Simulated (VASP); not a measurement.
# InAgTe2 (I-42d) in VASP: further runs

The runs below take InAgTe2 through single point, relaxation of cell and atoms, with r2SCAN, PBE.

Everything below comes from runs of VASP 6.6.1. Logs are shortened: lines on timing, memory, paths and dates and some standing lists are left out, and cuts for length are marked.

## 1. The cell of the first run

It takes space group I-42d (No. 122, tetragonal). The conventional cell has a = 6.521 Å, b = 6.521 Å, c = 12.835 Å, α = 90.00°, β = 90.00°, γ = 90.00°. Within 3.7 Å of In (site symmetry -4) lie 4 Te at 2.82 Å. Within 3.7 Å of Ag (site symmetry -4) lie 4 Te at 2.80 Å. Within 3.7 Å of Te (site symmetry 2) lie 2 Ag at 2.80 Å and 2 In at 2.82 Å.

## 2. Single point, r2SCAN

File POSCAR:

```
InAgTe2
1.0
   -3.2604079534      3.2604079534      6.4175039322
    3.2604079534     -3.2604079534      6.4175039322
    3.2604079534      3.2604079534     -6.4175039322
In Ag Te
2 2 4
Direct
    0.5000000000      0.5000000000      0.0000000000
    0.2500000000      0.7500000000      0.5000000000
    0.0000000000      0.0000000000      0.0000000000
    0.7500000000      0.2500000000      0.5000000000
    0.3750000000      0.3719264492      0.4969264492
    0.6280735508      0.1250000000      1.0030735508
    0.8750000000      0.8780735508      0.5030735508
    0.1219264492      0.6250000000     -0.0030735508
```

File INCAR.step1:

```
SYSTEM = InAgTe2
ALGO     = Normal         ! electronic algorithm
EDIFF    = 1E-5           ! SCF threshold, eV
ENCUT    = 550            ! plane-wave cutoff, eV
GGA      = PE             ! functional
GGA_COMPAT= .FALSE.      
ISMEAR   = -1             ! smearing method
LASPH    = .TRUE.         ! aspherical terms in the spheres
LCHARG   = .FALSE.        ! write CHGCAR
LREAL    = .FALSE.        ! projectors in reciprocal space
LWAVE    = .TRUE.         ! write WAVECAR
NBANDS   = 46             ! bands
NELM     = 120            ! most SCF steps
PREC     = Accurate       ! precision mode
SIGMA    = 0.02           ! smearing width, eV
```

File INCAR.step2:

```
SYSTEM = InAgTe2
ALGO     = Normal         ! electronic algorithm
EDIFF    = 1E-6           ! SCF threshold, eV
ENCUT    = 550            ! plane-wave cutoff, eV
GGA_COMPAT= .FALSE.      
ISIF     = 2              ! what is computed and relaxed
ISMEAR   = -1             ! smearing method
ISTART   = 1            
LASPH    = .TRUE.         ! aspherical terms in the spheres
LCHARG   = .TRUE.         ! write CHGCAR
LELF     = .TRUE.         ! ELF
LMIXTAU  = .TRUE.       
LREAL    = .FALSE.        ! projectors in reciprocal space
LVHAR    = .TRUE.       
LWAVE    = .FALSE.        ! write WAVECAR
METAGGA  = R2SCAN         ! meta-GGA
NBANDS   = 46             ! bands
NELM     = 120            ! most SCF steps
PREC     = Accurate       ! precision mode
SIGMA    = 0.02           ! smearing width, eV
```

File KPOINTS:

```
k-points
0
G
  6 6 6
  0 0 0
```

Potentials or basis: VASP PAW PBE potentials, release 64 (In_d, Ag, Te).

Run with:

```sh
$ cat potpaw_PBE.64/In_d/POTCAR potpaw_PBE.64/Ag/POTCAR potpaw_PBE.64/Te/POTCAR > POTCAR
$ cp INCAR.step1 INCAR
$ mpirun -np 1 vasp_std > vasp.out
$ cp INCAR.step2 INCAR
$ mpirun -np 1 vasp_std > vasp.out
```

OUTCAR:

```text
SYSTEM = InAgTe2
   EDIFF = 1E-6
   ENCUT = 550
   ISIF = 2
   ISMEAR = -1
   ISTART = 1
   LASPH = .TRUE.
   LREAL = .FALSE.
   METAGGA = R2SCAN
   NELM = 120
   PREC = Accurate

 ion  position               nearest neighbor table
   1  0.500  0.500  0.000-   6 2.82   5 2.82   8 2.82   7 2.82
   2  0.250  0.750  0.500-   6 2.82   7 2.82   8 2.82   5 2.82
   3  0.000  0.000  0.000-   6 2.80   5 2.80   7 2.80   8 2.80
   4  0.750  0.250  0.500-   7 2.80   8 2.80   5 2.80   6 2.80
   5  0.375  0.372  0.497-   3 2.80   4 2.80   1 2.82   2 2.82
   6  0.628  0.125  0.003-   3 2.80   4 2.80   1 2.82   2 2.82
   7  0.875  0.878  0.503-   3 2.80   4 2.80   2 2.82   1 2.82
   8  0.122  0.625  0.997-   4 2.80   3 2.80   2 2.82   1 2.82

  LATTYP: Found a body centered tetragonal cell.
 ALAT       =     6.5208159068
 C/A-ratio  =     1.9683131755

  Lattice vectors:

 A1 = (  -3.2604079534,   3.2604079534,   6.4175039322)
 A2 = (   3.2604079534,  -3.2604079534,   6.4175039322)
 A3 = (   3.2604079534,   3.2604079534,  -6.4175039322)

Analysis of symmetry for initial positions (statically):
=====================================================================
 Subroutine PRICEL returns:
 Original cell was already a primitive cell.

 Routine SETGRP: Setting up the symmetry group for a
 body centered tetragonal supercell.

 Subroutine GETGRP returns: Found  8 space group operations
 (whereof  4 operations were pure point group operations)
 out of a pool of 16 trial point group operations.

The static configuration has the point symmetry S_4 .
 The point group associated with its full space group is D_2d.

Analysis of symmetry for dynamics (positions and initial velocities):
=====================================================================
 Subroutine PRICEL returns:
 Original cell was already a primitive cell.

 Routine SETGRP: Setting up the symmetry group for a
 body centered tetragonal supercell.

 Subroutine GETGRP returns: Found  8 space group operations
 (whereof  4 operations were pure point group operations)
 out of a pool of 16 trial point group operations.

The dynamic configuration has the point symmetry S_4 .
 The point group associated with its full space group is D_2d.

 Subroutine INISYM returns: Found  8 space group operations
 (whereof  4 operations are pure point group operations),
 and found     1 'primitive' translations

----------------------------------------------------------------------------------------

[... 109 lines left out ...]
   NFREE  =      0    steps in history (QN), initial steepest desc. (CG)
   ISIF   =      2    stress and relaxation
   ISYM   =      2    0-nonsym 1-usesym 2-fastsym
   POTIM  = 0.5000    time-step for ionic-motion
   TEBEG  =    0.0;   TEEND  =   0.0 temperature during run
   PSTRESS=    0.0 pullay stress
   NELECT =      72.0000    total number of electrons
   NUPDOWN=      -1.0000    fix difference up-down
   EMIN   =  10.00;   EMAX   =-10.00  energy-range for DOS
   EFERMI =   0.00;   METHOD = LEGACY
   ISMEAR =    -1;   SIGMA  =   0.02  broadening in eV -4-tet -1-fermi 0-gaus
   EFERMI_NEDOS =   21; number of points for ismear=-14 and -15
   IALGO  =     38    algorithm
   IMIX   =      4    mixing-type and parameters
     AMIX     =   0.40;   BMIX     =  1.00
     AMIX_MAG =   1.60;   BMIX_MAG =  1.00
  volume/ion in A,a.u.               =      34.11       230.18
  Fermi-wavevector in a.u.,A,eV,Ry     =   1.050015  1.984241 15.000862  1.102532
  Thomas-Fermi vector in A             =   2.185001
   LORBIT       =      0    0 simple, 1 ext, 2 COOP (PROOUT), +10 PAW based schemes
   METAGGA = R2SCAN    functional components
   LHFCALC =     F    Hartree Fock is set to
   AEXX    =    0.0000 exact exchange contribution
   IVDW    =     0    specifies the selected vdW correction
   LEPSILON=     F    determine dielectric tensor
   LRPA    =     F    only Hartree local field effects (RPA)
 non-spin polarized calculation
  energy-cutoff  :      550.00
  volume of cell :      272.88
 maximum number of plane-waves:      8040
   NGX = 31   NGY = 31   NGZ = 31

 number of electron      72.0000019 magnetization

 Free energy of the ion-electron system (eV)
  ---------------------------------------------------
  ext. energy  EPLUGINS =         0.00000000
  ---------------------------------------------------
  free energy    TOTEN  =      -192.53943098 eV

  energy without entropy =     -192.53943097  energy(sigma->0) =     -192.53943097

 E-fermi :   4.3273     XC(G=0):  -9.1264

 val. band max:        4.0609128041   @ k =   0.0000   0.0000   0.0000
 cond. band min:       4.5931561034   @ k =   0.0000   0.0000   0.0000
 fundamental gap:      0.5322432992
 Fermi energy:         4.3273410408

 k-point     1 :       0.0000    0.0000    0.0000
  band No.  band energies     occupation
      1     -11.2410      2.00000
      2     -11.2370      2.00000
      3     -11.2370      2.00000
      4     -11.1703      2.00000
      5     -11.1545      2.00000
      6     -11.1545      2.00000
[... 1165 lines left out ...]
     45       8.8696      0.00000
     46       9.1503      0.00000

 [... further k-points ...]

------------------------ aborting loop because EDIFF is reached ----------------------------------------

  FORCE on cell =-STRESS in cart. coord.  units (eV):
  Direction    XX          YY          ZZ          XY          YZ          ZX
  --------------------------------------------------------------------------------------
  -------------------------------------------------------------------------------------
  Total       -0.1399984     -0.1399984     -0.1269481      0.0000000      0.0000000      0.0000000
  in kB       -0.8219843     -0.8219843     -0.7453613      0.0000000      0.0000000      0.0000000
  external PRESSURE =      -0.7964433 kB  Pullay stress =       0.0000000 kB

 VOLUME and BASIS-vectors are now :
 -----------------------------------------------------------------------------
  energy-cutoff  :      550.00
  volume of cell :      272.88
      direct lattice vectors                 reciprocal lattice vectors
    -3.260407953  3.260407953  6.417503932     0.000000000  0.153355042  0.077911912
     3.260407953 -3.260407953  6.417503932     0.153355042  0.000000000  0.077911912
     3.260407953  3.260407953 -6.417503932     0.153355042  0.153355042  0.000000000

 POSITION                                       TOTAL-FORCE (eV/Angst)
 -----------------------------------------------------------------------------------
      0.00000      0.00000      6.41750        -0.000000     -0.000000      0.000000
      3.26041     -0.00000      3.20875        -0.000000      0.000000     -0.000000
      0.00000      0.00000      0.00000         0.000000      0.000000     -0.000000
     -0.00000      3.26041      3.20875        -0.000000      0.000000      0.000000
      1.61016      1.63020      1.60438        -0.017043     -0.000000     -0.000000
     -1.63020      1.65025      4.81313         0.000000      0.017043     -0.000000
      1.65025      1.63020      8.02188         0.017043      0.000000     -0.000000
      4.89061      1.61016     -1.60438        -0.000000     -0.017043     -0.000000
 -----------------------------------------------------------------------------------
    total drift:                               -0.000000     -0.000000     -0.000000

  FREE ENERGIE OF THE ION-ELECTRON SYSTEM (eV)
  ---------------------------------------------------
  free  energy   TOTEN  =      -192.5394309753 eV

  energy  without entropy=     -192.5394309663  energy(sigma->0) =     -192.53943097
```

OUTCAR.step1:

```text
SYSTEM = InAgTe2
   EDIFF = 1E-5
   ENCUT = 550
   GGA = PE
   ISMEAR = -1
   LASPH = .TRUE.
   LREAL = .FALSE.
   NELM = 120
[... 1420 lines left out ...]
     -1.63020      1.65025      4.81313        -0.000000      0.145464      0.000000
      1.65025      1.63020      8.02188         0.145464     -0.000000      0.000000
      4.89061      1.61016     -1.60438        -0.000000     -0.145464     -0.000000
 -----------------------------------------------------------------------------------
    total drift:                               -0.000001     -0.000001     -0.000001

  FREE ENERGIE OF THE ION-ELECTRON SYSTEM (eV)
  ---------------------------------------------------
  free  energy   TOTEN  =       -25.4316179069 eV

  energy  without entropy=      -25.4315704031  energy(sigma->0) =      -25.43159416
```

OSZICAR.step1:

```text
N       E                     dE             d eps       ncg     rms          rms(c)
DAV:   1     0.600144628062E+03    0.60014E+03   -0.31317E+04  2760   0.156E+03
DAV:   2     0.475862784306E+02   -0.55256E+03   -0.53197E+03  2786   0.373E+02
DAV:   3    -0.223364008479E+02   -0.69923E+02   -0.68458E+02  3316   0.145E+02
DAV:   4    -0.258822841838E+02   -0.35459E+01   -0.35234E+01  3244   0.319E+01
DAV:   5    -0.260677412859E+02   -0.18546E+00   -0.18539E+00  4004   0.787E+00    0.109E+01
DAV:   6    -0.254312060328E+02    0.63654E+00   -0.19594E+00  3158   0.146E+01    0.752E+00
DAV:   7    -0.254295680190E+02    0.16380E-02   -0.85233E-01  3582   0.413E+00    0.334E+00
DAV:   8    -0.254299283793E+02   -0.36036E-03   -0.33072E-02  3092   0.109E+00    0.138E+00
DAV:   9    -0.254307942290E+02   -0.86585E-03   -0.10134E-02  3548   0.673E-01    0.396E-01
DAV:  10    -0.254314920242E+02   -0.69780E-03   -0.21859E-03  3066   0.260E-01    0.599E-02
DAV:  11    -0.254315604491E+02   -0.68425E-04   -0.34021E-04  3468   0.144E-01    0.667E-02
DAV:  12    -0.254315797752E+02   -0.19326E-04   -0.57171E-05  2764   0.389E-02    0.307E-02
DAV:  13    -0.254316156667E+02   -0.35892E-04   -0.46092E-05  2682   0.261E-02    0.603E-03
DAV:  14    -0.254316179069E+02   -0.22402E-05   -0.13284E-06  1858   0.789E-03
   1 F= -.25431618E+02 E0= -.25431594E+02  d E =-.475038E-04
```

It took 49 min on 1 thread of Oxide Virtual Turin-like, shared host; peak memory 0.75 GiB.

Results:

* Free energy: -192.5394 eV
* Pressure: -0.1 GPa
* Largest force: 0.017 eV/Å
* Band gap on the k mesh: 0.53 eV

Forces in eV/Å, atoms in the order of the input:
```
In   0.000  0.000  0.000
In   0.000  0.000  0.000
Ag   0.000  0.000  0.000
Ag   0.000  0.000  0.000
Te  -0.017  0.000  0.000
Te   0.000  0.017  0.000
Te   0.017  0.000  0.000
Te   0.000 -0.017  0.000
```

Caveat: semilocal functionals underestimate gaps, and a narrow one can read as zero; the PAW data sets were made with another functional, which shifts forces and pressure a little; spin-orbit coupling is left out, which moves the levels of the heavy elements. r2SCAN opens gaps a little over a GGA but as a rule still falls short of measured ones.

## 3. Relaxation of cell and atoms, PBE

This run uses another cell than the first one, of 33.02 Å³/atom.

File INCAR:

```
ALGO = Normal
EDIFF = 1E-7
EDIFFG = -0.01
ENCUT = 500
GGA = PE
GGA_COMPAT = False
IBRION = 2
ISIF = 3
ISMEAR = -1
LASPH = True
LCHARG = False
LREAL = False
LWAVE = False
NELM = 120
NELMIN = 4
NSW = 80
PREC = Accurate
SIGMA = 0.02
```

File KPOINTS:

```
k-points
0
Gamma
  6 6 6
```

File POSCAR:

```
InAgTe2
1.0
   -3.2336000000      3.2336000000      6.3165500000
    3.2336000000     -3.2336000000      6.3165500000
    3.2336000000      3.2336000000     -6.3165500000
In Ag Te
2 2 4
Direct
    0.5000000000      0.5000000000      0.0000000000
    0.2500000000      0.7500000000      0.5000000000
    0.0000000000      0.0000000000      0.0000000000
    0.7500000000      0.2500000000      0.5000000000
    0.3750000000      0.3868000000      0.5118000000
    0.6132000000      0.1250000000      0.9882000000
    0.8750000000      0.8632000000      0.4882000000
    0.1368000000      0.6250000000      0.0118000000
```

Potentials or basis: VASP PAW PBE potentials, release 64 (In_d, Ag, Te).

Run with:

```sh
$ cat potpaw_PBE.64/In_d/POTCAR potpaw_PBE.64/Ag/POTCAR potpaw_PBE.64/Te/POTCAR > POTCAR
$ mpirun -np 1 vasp_std > vasp.out
```

It took 1.6 h on 1 thread of Oxide Virtual Turin-like, shared host; peak memory 0.7 GiB.

It converged, with:

```yaml
Free_energy: -25.4618 eV
Relaxed_volume: 35.02 Å³/atom
Relaxed_cell: a = 7.984 Å, b = 7.984 Å, c = 7.984 Å, α = 131.42°, β = 131.42°, γ = 71.15°
Space_group_after_relaxing_to_0.1_Å: I-42d (No. 122)
Energy_gained_by_relaxing: 42.9 meV/atom
Ionic_steps: 10
Pressure_after_relaxing: 0.0 GPa
Largest_force_after_relaxing: 0.005 eV/Å
Band_gap_on_the_k_mesh: 0.05 eV
```

Forces in eV/Å, atoms in the order of the input:
```
In   0.000  0.000  0.000
In   0.000  0.000  0.000
Ag   0.000  0.000  0.000
Ag   0.000  0.000  0.000
Te   0.005  0.000  0.000
Te   0.000 -0.005  0.000
Te  -0.005  0.000  0.000
Te   0.000  0.005  0.000
```

Step by step:
```
step  energy change (eV)  largest force (eV/Å)  pressure (GPa)  volume (Å³)
   1              0.0000                0.9113            3.24       264.19
   2             -0.2620                0.3250           -0.95       290.59
   3             -0.2706                0.4035           -0.41       286.18
   4             -0.3051                0.2974           -0.27       284.14
   5             -0.3410                0.0406            0.12       279.54
   6             -0.3412                0.0194            0.15       279.18
   7             -0.3422                0.0118           -0.09       280.87
   8             -0.3422                0.0065           -0.04       280.58
   9             -0.3428                0.0060           -0.02       280.45
  10             -0.3433                0.0050            0.01       280.18
```

Final structure:
```
In Ag Te
1.0
    -3.28438    3.28438    6.49342
     3.28438   -3.28438    6.49342
     3.28438    3.28438   -6.49342
In Ag Te
2 2 4
Cartesian
  0.0000 0.0000 6.4934
  3.2844 0.0000 3.2467
  0.0000 0.0000 0.0000
  0.0000 3.2844 3.2467
  1.6037 1.6422 1.6234
  -1.6422 1.6807 4.8701
  1.6807 1.6422 8.1168
  4.9266 1.6037 -1.6234
```

Levels at points of the mesh, in eV from the valence-band top:
| k point | band 32 | band 33 | band 34 | band 35 | band 36 | band 37 | band 38 | band 39 | band 40 | band 41 |
| --- | --- | --- | --- | --- | --- | --- | --- | --- | --- | --- |
| (0.00, 0.00, 0.00) | -1.80 | -1.80 | -0.08 | -0.08 | 0.00 | 0.05 | 1.87 | 2.17 | 3.48 | 3.48 |
| (0.50, 0.00, 0.00) | -1.75 | -1.53 | -1.19 | -1.13 | -0.56 | 1.67 | 2.02 | 2.95 | 3.50 | 3.73 |
| (0.50, 0.50, 0.00) | -1.29 | -0.86 | -0.86 | -0.49 | -0.49 | 0.90 | 0.90 | 2.86 | 2.86 | 4.15 |
| (0.50, 0.50, 0.50) | -1.74 | -1.22 | -1.22 | -0.90 | -0.90 | 1.50 | 1.50 | 2.15 | 2.15 | 2.80 |

Caveat: semilocal functionals underestimate gaps, and a narrow one can read as zero; spin-orbit coupling is left out, which moves the levels of the heavy elements. Zero-point motion and thermal expansion aren't in these numbers.
